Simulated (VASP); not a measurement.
# Bi2TeSe2 (R-3m) in VASP: single point with PBEsol

Aim: the single point of Bi2TeSe2 with PBEsol.

Program: VASP 6.6.1. These are calculated values, not measurements. Logs are shortened: lines on timing, memory, paths and dates and some standing lists are left out, and cuts for length are marked.

### 1 The cell of the first run

Symmetry: R-3m, No. 166, trigonal system. Conventional cell: a = 4.183 Å, b = 4.183 Å, c = 29.137 Å, α = 90.00°, β = 90.00°, γ = 120.00°. Bi (site symmetry 3m) has 3 Se at 2.93 Å and 3 Te at 3.06 Å within 3.9 Å. Within 4.0 Å of Te (site symmetry -3m) lie 6 Bi at 3.06 Å. Se (site symmetry 3m) has 3 Bi at 2.93 Å and 3 Se at 3.56 Å within 3.9 Å.

### 2 Single point, PBEsol

INCAR

```
  PREC = Accurate
  ENCUT = 500
  EDIFF = 1E-6
  ISMEAR = 0
  SIGMA = 0.05
  LREAL = False
  LASPH = True
  NELM = 120
  ALGO = Normal
  ISIF = 2
  LWAVE = False
  LCHARG = False
  GGA = PS
  NBANDS = 32
  GGA_COMPAT = False
```

KPOINTS

```
Automatic mesh
0
Gamma
  8 8 8
```

POSCAR

```
Bi2TeSe2
1.0
    2.0915010839      1.2075287138      9.7123292659
   -2.0915010839      1.2075287138      9.7123292659
    0.0000000000     -2.4150574275      9.7123292659
Bi Te Se
2 1 2
Direct
    0.3980600000      0.3980600000      0.3980600000
    0.6019400000      0.6019400000      0.6019400000
    0.0000000000      0.0000000000      0.0000000000
    0.2116000000      0.2116000000      0.2116000000
    0.7884000000      0.7884000000      0.7884000000
```

Potentials or basis: VASP PAW PBE potentials, release 64 (Bi_d, Te, Se).

Launch:

```console
> cat potpaw_PBE.64/Bi_d/POTCAR potpaw_PBE.64/Te/POTCAR potpaw_PBE.64/Se/POTCAR > POTCAR
> mpirun -np 1 vasp_std > vasp.out
```

OUTCAR:

```text
PREC = Accurate
   ENCUT = 500
   EDIFF = 1E-6
   ISMEAR = 0
   LREAL = False
   LASPH = True
   NELM = 120
   ISIF = 2
   GGA = PS

 ion  position               nearest neighbor table
   1  0.398  0.398  0.398-   5 2.93   5 2.93   5 2.93   3 3.06   3 3.06   3 3.06
   2  0.602  0.602  0.602-   4 2.93   4 2.93   4 2.93   3 3.06   3 3.06   3 3.06
   3  0.000  0.000  0.000-   2 3.06   1 3.06   2 3.06   2 3.06   1 3.06   1 3.06
   4  0.212  0.212  0.212-   2 2.93   2 2.93   2 2.93
   5  0.788  0.788  0.788-   1 2.93   1 2.93   1 2.93

  LATTYP: Found a trigonal (rhomboedric) cell.
 ALAT       =    10.0080888359
 COS(alpha) =     0.9126538272

  Lattice vectors:

 A1 = (   2.0915010839,   1.2075287138,   9.7123292659)
 A2 = (  -2.0915010839,   1.2075287138,   9.7123292659)
 A3 = (   0.0000000000,  -2.4150574275,   9.7123292659)

Analysis of symmetry for initial positions (statically):
=====================================================================
 Subroutine PRICEL returns:
 Original cell was already a primitive cell.

 Routine SETGRP: Setting up the symmetry group for a
 trigonal (rhombohedral) supercell.

 Subroutine GETGRP returns: Found 12 space group operations
 (whereof 12 operations were pure point group operations)
 out of a pool of 12 trial point group operations.

The static configuration has the point symmetry D_3d.

Analysis of symmetry for dynamics (positions and initial velocities):
=====================================================================
 Subroutine PRICEL returns:
 Original cell was already a primitive cell.

 Routine SETGRP: Setting up the symmetry group for a
 trigonal (rhombohedral) supercell.

 Subroutine GETGRP returns: Found 12 space group operations
 (whereof 12 operations were pure point group operations)
 out of a pool of 12 trial point group operations.

The dynamic configuration has the point symmetry D_3d.

 Subroutine INISYM returns: Found 12 space group operations
 (whereof 12 operations are pure point group operations),
 and found     1 'primitive' translations

----------------------------------------------------------------------------------------

                                     Primitive cell

  volume of cell :     147.1737

  direct lattice vectors                    reciprocal lattice vectors
     2.091501084  1.207528714  9.712329266     0.239062750  0.138022943  0.034320638
    -2.091501084  1.207528714  9.712329266    -0.239062750  0.138022943  0.034320638
     0.000000000 -2.415057427  9.712329266     0.000000000 -0.276045886  0.034320638

  length of vectors
    10.008088836 10.008088836 10.008088836     0.278171237  0.278171237  0.278171237

  position of ions in fractional coordinates (direct lattice)
     0.398060000  0.398060000  0.398060000
     0.601940000  0.601940000  0.601940000
     0.000000000  0.000000000  0.000000000
     0.211600000  0.211600000  0.211600000
     0.788400000  0.788400000  0.788400000

  ion indices of the primitive-cell ions
   primitive index   ion index
                 1           1
                 2           2
                 3           3
                 4           4
                 5           5

----------------------------------------------------------------------------------------

 KPOINTS: Automatic mesh

Automatic generation of k-mesh.
 Grid dimensions read from file:
 generate k-points for:    8    8    8

 Generating k-lattice:

  Cartesian coordinates                     Fractional coordinates (reciprocal lattice)
     0.029882844  0.017252868  0.004290080     0.125000000 -0.000000000  0.000000000
    -0.029882844  0.017252868  0.004290080    -0.000000000  0.125000000  0.000000000
     0.000000000 -0.034505736  0.004290080     0.000000000  0.000000000  0.125000000

  Length of vectors
     0.034771405  0.034771405  0.034771405

  Shift w.r.t. Gamma in fractional coordinates (k-lattice)
     0.000000000  0.000000000  0.000000000

 Subroutine IBZKPT returns following result:
 ===========================================

 Found     65 irreducible k-points:

 Following reciprocal coordinates:
            Coordinates               Weight
  0.000000  0.000000  0.000000      1.000000
  0.125000 -0.000000  0.000000      6.000000
  0.250000 -0.000000  0.000000      6.000000
  0.375000 -0.000000  0.000000      6.000000
  0.500000 -0.000000  0.000000      3.000000
  0.125000  0.125000  0.000000      6.000000
[... 16 lines left out ...]
  0.250000  0.125000  0.125000      6.000000
  0.375000  0.125000  0.125000      6.000000
 [... further k-points ...]
   k-points           NKPTS =     65   k-points in BZ     NKDIM =     65   number of bands    NBANDS=     32
   number of dos      NEDOS =    301   number of ions     NIONS =      5
   total plane-waves  NPLWV = 512000
   dimension x,y,z NGX =    80 NGY =   80 NGZ =   80
   dimension x,y,z NGXF=   160 NGYF=  160 NGZF=  160
   ions per type =               2   1   2
   NGX,Y,Z   is equivalent  to a cutoff of  13.29, 13.29, 13.29 a.u.
   NGXF,Y,Z  is equivalent  to a cutoff of  26.58, 26.58, 26.58 a.u.
 SYSTEM =  unknown system
   PREC   = accura    normal or accurate (medium, high low for compatibility)
   ISTART =      0    job   : 0-new  1-cont  2-samecut
   ICHARG =      2    charge: 1-file 2-atom 10-const
   ISPIN  =      1    spin polarized calculation?
   LNONCOLLINEAR =      F non collinear calculations
   LSORBIT =      F    spin-orbit coupling
   LASPH  =      T    aspherical Exc in radial PAW
   ENCUT  =  500.0 eV  36.75 Ry    6.06 a.u.  18.25 18.25 18.25*2*pi/ulx,y,z
   NELM   =    120;   NELMIN=  2; NELMDL= -5     # of ELM steps
   EDIFF  = 0.1E-05   stopping-criterion for ELM
   LREAL  =      F    real-space projection
   EDIFFG = 0.1E-04   stopping-criterion for IOM
   NSW    =      0    number of steps for IOM
   IBRION =     -1    ionic relax: 0-MD 1-quasi-New 2-CG
   NFREE  =      0    steps in history (QN), initial steepest desc. (CG)
   ISIF   =      2    stress and relaxation
   ISYM   =      2    0-nonsym 1-usesym 2-fastsym
   POTIM  = 0.5000    time-step for ionic-motion
   TEBEG  =    0.0;   TEEND  =   0.0 temperature during run
   PSTRESS=    0.0 pullay stress
   NELECT =      48.0000    total number of electrons
   NUPDOWN=      -1.0000    fix difference up-down
   EMIN   =  10.00;   EMAX   =-10.00  energy-range for DOS
   EFERMI =   0.00;   METHOD = LEGACY
   ISMEAR =     0;   SIGMA  =   0.05  broadening in eV -4-tet -1-fermi 0-gaus
   EFERMI_NEDOS =   21; number of points for ismear=-14 and -15
   IALGO  =     38    algorithm
   IMIX   =      4    mixing-type and parameters
     AMIX     =   0.40;   BMIX     =  1.00
     AMIX_MAG =   1.60;   BMIX_MAG =  1.00
  volume/ion in A,a.u.               =      29.43       198.64
  Fermi-wavevector in a.u.,A,eV,Ry     =   1.126882  2.129499 17.277541  1.269863
  Thomas-Fermi vector in A             =   2.263566
   LORBIT       =      0    0 simple, 1 ext, 2 COOP (PROOUT), +10 PAW based schemes
   GGA     = PS    functional components
   LHFCALC =     F    Hartree Fock is set to
   AEXX    =    0.0000 exact exchange contribution
   IVDW    =     0    specifies the selected vdW correction
   LEPSILON=     F    determine dielectric tensor
   LRPA    =     F    only Hartree local field effects (RPA)
 non-spin polarized calculation
 Gauss-broadening in eV      SIGMA  =   0.05
  energy-cutoff  :      500.00
  volume of cell :      147.17
 maximum number of plane-waves:      3780
 NGX is ok and might be reduce to    80

 number of electron      47.9999997 magnetization

 Free energy of the ion-electron system (eV)
  ---------------------------------------------------
  ext. energy  EPLUGINS =         0.00000000
  ---------------------------------------------------
  free energy    TOTEN  =       -20.97768982 eV

  energy without entropy =      -20.97768982  energy(sigma->0) =      -20.97768982

 E-fermi :   5.6435     XC(G=0):  -9.7030

 val. band max:        5.4245331874   @ k =   0.0000   0.0000   0.0000
 cond. band min:       5.8525183924   @ k =   0.0000   0.0000   0.0000
 fundamental gap:      0.4279852049
 Fermi energy:         5.6435063569

 k-point     1 :       0.0000    0.0000    0.0000
  band No.  band energies     occupation
      1     -17.5666      2.00000
      2     -17.5666      2.00000
      3     -17.5623      2.00000
      4     -17.5623      2.00000
      5     -17.5547      2.00000
      6     -17.5519      2.00000
[... 24 lines left out ...]
     31      10.7768      0.00000
     32      11.6105      0.00000

 k-point     2 :       0.1250   -0.0000    0.0000
  band No.  band energies     occupation
      1     -17.5692      2.00000
      2     -17.5642      2.00000
      3     -17.5640      2.00000
      4     -17.5596      2.00000
      5     -17.5529      2.00000
      6     -17.5508      2.00000
[... 24 lines left out ...]
     31      10.2368      0.00000
     32      10.9259      0.00000

 k-point     3 :       0.2500   -0.0000    0.0000
  band No.  band energies     occupation
      1     -17.5764      2.00000
      2     -17.5701      2.00000
      3     -17.5599      2.00000
      4     -17.5548      2.00000
      5     -17.5543      2.00000
      6     -17.5487      2.00000
[... 24 lines left out ...]
     31       9.8699      0.00000
     32      11.4181      0.00000

 k-point     4 :       0.3750   -0.0000    0.0000
  band No.  band energies     occupation
      1     -17.5844      2.00000
      2     -17.5764      2.00000
      3     -17.5594      2.00000
      4     -17.5573      2.00000
      5     -17.5521      2.00000
      6     -17.5515      2.00000
[... 654 lines left out ...]
     31      10.7546      0.00000
     32      11.5768      0.00000

 k-point    23 :       0.2500    0.1250    0.1250
  band No.  band energies     occupation
      1     -17.5692      2.00000
      2     -17.5642      2.00000
      3     -17.5640      2.00000
      4     -17.5596      2.00000
      5     -17.5529      2.00000
      6     -17.5508      2.00000
[... 24 lines left out ...]
     31      10.2129      0.00000
     32      11.0452      0.00000

 k-point    24 :       0.3750    0.1250    0.1250
  band No.  band energies     occupation
      1     -17.5764      2.00000
      2     -17.5701      2.00000
      3     -17.5599      2.00000
      4     -17.5548      2.00000
      5     -17.5543      2.00000
      6     -17.5486      2.00000
[... 24 lines left out ...]
     31       9.8527      0.00000
     32      11.4752      0.00000

 [... further k-points ...]

------------------------ aborting loop because EDIFF is reached ----------------------------------------

  FORCE on cell =-STRESS in cart. coord.  units (eV):
  Direction    XX          YY          ZZ          XY          YZ          ZX
  --------------------------------------------------------------------------------------
  -------------------------------------------------------------------------------------
  Total        1.6668542      1.6668542      1.9166141      0.0000000      0.0000000      0.0000000
  in kB       18.1458783     18.1458783     20.8648394      0.0000000      0.0000000      0.0000000
  external PRESSURE =      19.0521987 kB  Pullay stress =       0.0000000 kB

 VOLUME and BASIS-vectors are now :
 -----------------------------------------------------------------------------
  energy-cutoff  :      500.00
  volume of cell :      147.17
      direct lattice vectors                 reciprocal lattice vectors
     2.091501084  1.207528714  9.712329266     0.239062750  0.138022943  0.034320638
    -2.091501084  1.207528714  9.712329266    -0.239062750  0.138022943  0.034320638
     0.000000000 -2.415057427  9.712329266     0.000000000 -0.276045886  0.034320638

 POSITION                                       TOTAL-FORCE (eV/Angst)
 -----------------------------------------------------------------------------------
      0.00000      0.00000     11.59827         0.000000      0.000000      1.796832
      0.00000      0.00000     17.53872         0.000000     -0.000000     -1.796832
      0.00000      0.00000      0.00000         0.000000     -0.000000     -0.000000
      0.00000      0.00000      6.16539         0.000000      0.000000      0.556096
      0.00000      0.00000     22.97160         0.000000     -0.000000     -0.556096
 -----------------------------------------------------------------------------------
    total drift:                               -0.000000     -0.000000     -0.000000

  FREE ENERGIE OF THE ION-ELECTRON SYSTEM (eV)
  ---------------------------------------------------
  free  energy   TOTEN  =       -20.9776898250 eV

  energy  without entropy=      -20.9776898250  energy(sigma->0) =      -20.97768982
```

It took 46 min on 1 thread of Oxide Virtual Turin-like, shared host; peak memory 1.1 GiB.

What came out:

| Quantity | Value |
| --- | --- |
| Free energy | -20.9777 eV |
| Pressure | 1.9 GPa |
| Largest force | 1.797 eV/Å |
| Band gap on the k mesh | 0.43 eV |

Forces on the atoms (eV/Å):
```
Bi   0.000  0.000  1.797
Bi   0.000  0.000 -1.797
Te   0.000  0.000  0.000
Se   0.000  0.000  0.556
Se   0.000  0.000 -0.556
```

Caveat: the PAW data sets were made with another functional, which shifts forces and pressure a little; spin-orbit coupling is left out, which moves the levels of the heavy elements. As with any semilocal functional, this PBEsol gap is likely too small.
